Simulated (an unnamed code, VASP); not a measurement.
**One calculation of AgBr, two programs**

```xyz
2
Lattice="0.0000 2.9079 2.9079 2.9079 0.0000 2.9079 2.9079 2.9079 0.0000" Properties=species:S:1:pos:R:3 pbc="T T T"
Ag    0.0000    0.0000    0.0000
Br    2.9079    2.9079    2.9079
```

Change from the starting cell: volume scaled by 1.04.

Alike in both runs: functional PBE; k mesh 8 × 8 × 8; occupations methfessel-paxton of order 1, width 0.15 eV; non-collinear spin, spin-orbit coupling.

```csv
,VASP,unnamed code
version,VASP 6.6.1,unnamed code
potentials or method,"VASP PAW PBE potentials, release 64 (Ag, Br)",PseudoDojo standard (PBE files)
plane-wave cutoff (eV),500,1116
valence electrons in the cell,18,26
task,single point,band structure
```

|  | VASP | unnamed code | unnamed code less VASP |
| --- | --- | --- | --- |
| pressure (GPa) | 0.5 | 0.5 | +0.05 |
| net moment per atom (μB) | 0.00 | 0.00 | 0.000 |

The functional is the same, so the differences come from potentials, cutoffs and numerics. VASP's potentials hold 18 valence electrons a cell and the unnamed code's 26, so a difference there can come from the potentials and not from the codes.

How long it took:

- unnamed code: 108 s of wall time on 1 thread of an Arm Neoverse V1, started by `dft run input.yaml --threads 1 --pin off --max-ram 2560MiB --backend cpu --events-out ev --progress --plain --runs-dir out`.

Each run was timed once on a host shared with other jobs, which can slow it. A time includes anything else that the run computed. The unnamed code was a development build.
